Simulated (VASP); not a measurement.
# GaP2 (I4_1/amd) in VASP: single point with PBE

Aim: the single point of GaP2 with PBE.

All numbers are computed with VASP 6.6.1; they aren't measurements. Logs are shortened: lines on timing, memory, paths and dates and some standing lists are left out, and cuts for length are marked.

### 1 The cell of the first run

The structure is tetragonal, space group I4_1/amd (No. 141). The conventional cell has a = 4.986 Å, b = 4.986 Å, c = 7.856 Å, α = 90.00°, β = 90.00°, γ = 90.00°. Ga (site symmetry -4m2) has 6 P at 2.63 to 2.81 Å and 4 Ga at 3.17 Å within 3.5 Å. P (site symmetry 2mm) has 3 P at 2.24 to 2.51 Å and 3 Ga at 2.63 to 2.81 Å within 3.0 Å.

The cell was generated, and may not be a known phase.

### 2 Single point, PBE

Contents of INCAR:

```
SYSTEM = GaP2
ALGO = Normal
EDIFF = 1E-6
ENCUT = 500
GGA = PE
GGA_COMPAT = .FALSE.
ISIF = 2
ISMEAR = 0
LASPH = .TRUE.
LCHARG = .FALSE.
LREAL = .FALSE.
LWAVE = .FALSE.
NBANDS = 32
NELM = 120
PREC = Accurate
SIGMA = 0.2
```

Contents of KPOINTS:

```
k-points
0
G
  4 4 4
  0 0 0
```

Contents of POSCAR:

```
GaP2
1.0
   -2.4928220001      2.4928220001      3.9279274615
    2.4928220001     -2.4928220001      3.9279274615
    2.4928220001      2.4928220001     -3.9279274615
Ga P
2 4
Direct
    0.7500000000      0.2500000000      0.5000000000
    0.0000000000      0.0000000000      0.0000000000
    0.3923628739      0.8923628739      0.5000000000
    0.6423628739      0.6423628739      0.0000000000
    0.3576371261      0.3576371261      0.0000000000
    0.1076371261      0.6076371261      0.5000000000
```

Potentials or basis: VASP PAW PBE potentials, release 64 (Ga_d, P).

Run with:

```console
> cat potpaw_PBE.64/Ga_d/POTCAR potpaw_PBE.64/P/POTCAR > POTCAR
> mpirun -np 1 vasp_std > vasp.out
```

OUTCAR:

```text
SYSTEM = GaP2
   EDIFF = 1E-6
   ENCUT = 500
   GGA = PE
   ISIF = 2
   ISMEAR = 0
   LASPH = .TRUE.
   LREAL = .FALSE.
   NELM = 120
   PREC = Accurate

 ion  position               nearest neighbor table
   1  0.750  0.250  0.500-   5 2.63   4 2.63   5 2.63   4 2.63   3 2.81   6 2.81
   2  0.000  0.000  0.000-   6 2.63   3 2.63   6 2.63   3 2.63   4 2.81   5 2.81
   3  0.392  0.892  0.500-   6 2.24   5 2.51   5 2.51   2 2.63   2 2.63   1 2.81
   4  0.642  0.642  0.000-   5 2.24   6 2.51   6 2.51   1 2.63   1 2.63   2 2.81
   5  0.358  0.358  0.000-   4 2.24   3 2.51   3 2.51   1 2.63   1 2.63   2 2.81
   6  0.108  0.608  0.500-   3 2.24   4 2.51   4 2.51   2 2.63   2 2.63   1 2.81

  LATTYP: Found a body centered tetragonal cell.
 ALAT       =     4.9856440002
 C/A-ratio  =     1.5756951204

  Lattice vectors:

 A1 = (  -2.4928220001,   2.4928220001,   3.9279274615)
 A2 = (   2.4928220001,  -2.4928220001,   3.9279274615)
 A3 = (   2.4928220001,   2.4928220001,  -3.9279274615)

Analysis of symmetry for initial positions (statically):
=====================================================================
 Subroutine PRICEL returns:
 Original cell was already a primitive cell.

 Routine SETGRP: Setting up the symmetry group for a
 body centered tetragonal supercell.

 Subroutine GETGRP returns: Found 16 space group operations
 (whereof  8 operations were pure point group operations)
 out of a pool of 16 trial point group operations.

The static configuration has the point symmetry D_2d.
 The point group associated with its full space group is D_4h.

Analysis of symmetry for dynamics (positions and initial velocities):
=====================================================================
 Subroutine PRICEL returns:
 Original cell was already a primitive cell.

 Routine SETGRP: Setting up the symmetry group for a
 body centered tetragonal supercell.

 Subroutine GETGRP returns: Found 16 space group operations
 (whereof  8 operations were pure point group operations)
 out of a pool of 16 trial point group operations.

The dynamic configuration has the point symmetry D_2d.
 The point group associated with its full space group is D_4h.

 Subroutine INISYM returns: Found 16 space group operations
 (whereof  8 operations are pure point group operations),
 and found     1 'primitive' translations

----------------------------------------------------------------------------------------

                                     Primitive cell

  volume of cell :      97.6351

  direct lattice vectors                    reciprocal lattice vectors
    -2.492822000  2.492822000  3.927927461     0.000000000  0.200575893  0.127293593
     2.492822000 -2.492822000  3.927927461     0.200575893  0.000000000  0.127293593
     2.492822000  2.492822000 -3.927927461     0.200575893  0.200575893  0.000000000

  length of vectors
     5.277967146  5.277967146  5.277967146     0.237559146  0.237559146  0.283657149

  position of ions in fractional coordinates (direct lattice)
     0.750000000  0.250000000  0.500000000
     0.000000000  0.000000000  0.000000000
     0.392362874  0.892362874  0.500000000
     0.642362874  0.642362874  0.000000000
     0.357637126  0.357637126  0.000000000
     0.107637126  0.607637126  0.500000000

  ion indices of the primitive-cell ions
   primitive index   ion index
                 1           1
                 2           2
                 3           3
                 4           4
                 5           5
                 6           6

----------------------------------------------------------------------------------------

 KPOINTS: k-points

Automatic generation of k-mesh.
 Grid dimensions read from file:
 generate k-points for:    4    4    4

 Generating k-lattice:

  Cartesian coordinates                     Fractional coordinates (reciprocal lattice)
     0.000000000  0.050143973  0.031823398     0.250000000  0.000000000 -0.000000000
     0.050143973  0.000000000  0.031823398     0.000000000  0.250000000 -0.000000000
     0.050143973  0.050143973  0.000000000     0.000000000  0.000000000  0.250000000

  Length of vectors
     0.059389787  0.059389787  0.070914287

  Shift w.r.t. Gamma in fractional coordinates (k-lattice)
     0.000000000  0.000000000  0.000000000

 Subroutine IBZKPT returns following result:
 ===========================================

 Found     13 irreducible k-points:

 Following reciprocal coordinates:
            Coordinates               Weight
  0.000000  0.000000  0.000000      1.000000
  0.250000  0.000000 -0.000000      8.000000
  0.500000  0.000000 -0.000000      4.000000
  0.250000  0.250000 -0.000000      8.000000
  0.500000  0.250000 -0.000000     16.000000
 -0.250000  0.250000  0.000000      4.000000
  0.500000  0.500000 -0.000000      2.000000
  0.250000  0.250000  0.250000      2.000000
 -0.250000  0.250000  0.250000      4.000000
  0.500000  0.500000  0.250000      4.000000
 -0.250000  0.500000  0.250000      8.000000
 -0.250000 -0.250000  0.250000      2.000000
  0.500000  0.500000  0.500000      1.000000
   k-points           NKPTS =     13   k-points in BZ     NKDIM =     13   number of bands    NBANDS=     32
   number of dos      NEDOS =    301   number of ions     NIONS =      6
   total plane-waves  NPLWV =  64000
   dimension x,y,z NGX =    40 NGY =   40 NGZ =   40
   dimension x,y,z NGXF=    80 NGYF=   80 NGZF=   80
   ions per type =               2   4
   NGX,Y,Z   is equivalent  to a cutoff of  12.60, 12.60, 12.60 a.u.
   NGXF,Y,Z  is equivalent  to a cutoff of  25.20, 25.20, 25.20 a.u.
 SYSTEM =  GaP2
   PREC   = accura    normal or accurate (medium, high low for compatibility)
   ISTART =      0    job   : 0-new  1-cont  2-samecut
   ICHARG =      2    charge: 1-file 2-atom 10-const
   ISPIN  =      1    spin polarized calculation?
   LNONCOLLINEAR =      F non collinear calculations
   LSORBIT =      F    spin-orbit coupling
   LASPH  =      T    aspherical Exc in radial PAW
   ENCUT  =  500.0 eV  36.75 Ry    6.06 a.u.   9.62  9.62  9.62*2*pi/ulx,y,z
   NELM   =    120;   NELMIN=  2; NELMDL= -5     # of ELM steps
   EDIFF  = 0.1E-05   stopping-criterion for ELM
   LREAL  =      F    real-space projection
   EDIFFG = 0.1E-04   stopping-criterion for IOM
   NSW    =      0    number of steps for IOM
   IBRION =     -1    ionic relax: 0-MD 1-quasi-New 2-CG
   NFREE  =      0    steps in history (QN), initial steepest desc. (CG)
   ISIF   =      2    stress and relaxation
   ISYM   =      2    0-nonsym 1-usesym 2-fastsym
   POTIM  = 0.5000    time-step for ionic-motion
   TEBEG  =    0.0;   TEEND  =   0.0 temperature during run
   PSTRESS=    0.0 pullay stress
   NELECT =      46.0000    total number of electrons
   NUPDOWN=      -1.0000    fix difference up-down
   EMIN   =  10.00;   EMAX   =-10.00  energy-range for DOS
   EFERMI =   0.00;   METHOD = LEGACY
   ISMEAR =     0;   SIGMA  =   0.20  broadening in eV -4-tet -1-fermi 0-gaus
   EFERMI_NEDOS =   21; number of points for ismear=-14 and -15
   IALGO  =     38    algorithm
   IMIX   =      4    mixing-type and parameters
     AMIX     =   0.40;   BMIX     =  1.00
     AMIX_MAG =   1.60;   BMIX_MAG =  1.00
  volume/ion in A,a.u.               =      16.27       109.81
  Fermi-wavevector in a.u.,A,eV,Ry     =   1.273871  2.407267 22.078817  1.622747
  Thomas-Fermi vector in A             =   2.406670
   LORBIT       =      0    0 simple, 1 ext, 2 COOP (PROOUT), +10 PAW based schemes
   GGA     = PE    functional components
   LHFCALC =     F    Hartree Fock is set to
   AEXX    =    0.0000 exact exchange contribution
   IVDW    =     0    specifies the selected vdW correction
   LEPSILON=     F    determine dielectric tensor
   LRPA    =     F    only Hartree local field effects (RPA)
 non-spin polarized calculation
 Gauss-broadening in eV      SIGMA  =   0.20
  energy-cutoff  :      500.00
  volume of cell :       97.64
 maximum number of plane-waves:      2505
 NGX is ok and might be reduce to    40

 number of electron      45.9999997 magnetization

 Free energy of the ion-electron system (eV)
  ---------------------------------------------------
  ext. energy  EPLUGINS =         0.00000000
  ---------------------------------------------------
  free energy    TOTEN  =       -26.86322939 eV

  energy without entropy =      -26.83049922  energy(sigma->0) =      -26.84686431

 E-fermi :   7.7643     XC(G=0): -11.1084

 val. band max:        7.7371101949   @ k =  -0.2500   0.5000   0.2500
 cond. band min:       7.8856005748   @ k =   0.2500   0.2500   0.2500
 fundamental gap:      0.1484903799
 Fermi energy:         7.7643382779

 k-point     1 :       0.0000    0.0000    0.0000
  band No.  band energies     occupation
      1      -7.4245      2.00000
      2      -7.4024      2.00000
      3      -7.3728      2.00000
      4      -7.3728      2.00000
      5      -7.3428      2.00000
      6      -7.3278      2.00000
[... 24 lines left out ...]
     31      13.6215      0.00000
     32      14.8340      0.00000

 k-point     2 :       0.2500    0.0000   -0.0000
  band No.  band energies     occupation
      1      -7.4293      2.00000
      2      -7.3975      2.00000
      3      -7.3849      2.00000
      4      -7.3788      2.00000
      5      -7.3364      2.00000
      6      -7.3241      2.00000
[... 24 lines left out ...]
     31      13.8278      0.00000
     32      14.0295      0.00000
[... 348 lines left out ...]
     31      13.7210      0.00000
     32      13.7210      0.00000

 k-point    13 :       0.5000    0.5000    0.5000
  band No.  band energies     occupation
      1      -7.4790      2.00000
      2      -7.4790      2.00000
      3      -7.3874      2.00000
      4      -7.3874      2.00000
      5      -7.3130      2.00000
      6      -7.3130      2.00000
[... 24 lines left out ...]
     31      12.4696      0.00000
     32      12.4696      0.00000

------------------------ aborting loop because EDIFF is reached ----------------------------------------

  FORCE on cell =-STRESS in cart. coord.  units (eV):
  Direction    XX          YY          ZZ          XY          YZ          ZX
  --------------------------------------------------------------------------------------
  -------------------------------------------------------------------------------------
  Total       -0.0034195     -0.0034195     -0.1196732      0.0000000     -0.0000000      0.0000000
  in kB       -0.0561142     -0.0561142     -1.9638197      0.0000000     -0.0000000      0.0000000
  external PRESSURE =      -0.6920160 kB  Pullay stress =       0.0000000 kB

 VOLUME and BASIS-vectors are now :
 -----------------------------------------------------------------------------
  energy-cutoff  :      500.00
  volume of cell :       97.64
      direct lattice vectors                 reciprocal lattice vectors
    -2.492822000  2.492822000  3.927927461     0.000000000  0.200575893  0.127293593
     2.492822000 -2.492822000  3.927927461     0.200575893  0.000000000  0.127293593
     2.492822000  2.492822000 -3.927927461     0.200575893  0.200575893  0.000000000

 POSITION                                       TOTAL-FORCE (eV/Angst)
 -----------------------------------------------------------------------------------
      0.00000      2.49282      1.96396        -0.000000     -0.000000     -0.000000
      0.00000      0.00000      0.00000        -0.000000     -0.000000     -0.000000
      2.49282      0.00000      3.08235        -0.000000     -0.000000     -0.065053
      0.00000      0.00000      5.04631         0.000000      0.000000     -0.065053
      0.00000      0.00000      2.80955         0.000000      0.000000      0.065053
      2.49282      0.00000      0.84558         0.000000      0.000000      0.065053
 -----------------------------------------------------------------------------------
    total drift:                                0.000000      0.000000     -0.000000

  FREE ENERGIE OF THE ION-ELECTRON SYSTEM (eV)
  ---------------------------------------------------
  free  energy   TOTEN  =       -26.8632293855 eV

  energy  without entropy=      -26.8304992249  energy(sigma->0) =      -26.84686431
```

It used 40 s of CPU time on 1 thread of Intel Xeon 8481C, with other jobs on the host.

Results:

```yaml
Free_energy: -26.8632 eV
Pressure: -0.1 GPa
Largest_force: 0.065 eV/Å
Band_gap_on_the_k_mesh: zero (bands 23 and 24 overlap by 2.83 eV)
```

Forces on the atoms (eV/Å):
```
Ga   0.000  0.000  0.000
Ga   0.000  0.000  0.000
P    0.000  0.000 -0.065
P    0.000  0.000 -0.065
P    0.000  0.000  0.065
P    0.000  0.000  0.065
```

Levels at points of the mesh, in eV from the Fermi level:
| k point | band 21 | band 22 | band 23 | band 24 | band 25 | band 26 |
| --- | --- | --- | --- | --- | --- | --- |
| (0.00, 0.00, 0.00) | -2.61 | -2.52 | -2.47 | -2.47 | 1.76 | 2.49 |
| (0.50, 0.00, 0.00) | -1.94 | -1.42 | -0.94 | 1.07 | 1.77 | 1.94 |
| (0.50, 0.50, 0.00) | -1.16 | -1.16 | -0.59 | -0.59 | 2.45 | 2.45 |
| (0.50, 0.50, 0.50) | -1.27 | -1.27 | -0.92 | -0.92 | 1.03 | 1.03 |

Caveat: the k points lie up to 0.37 Å⁻¹ apart, too coarse for converged energies and pressures of a metal.

The gap in the log of VASP goes by the Fermi energy; the results here count the filled bands.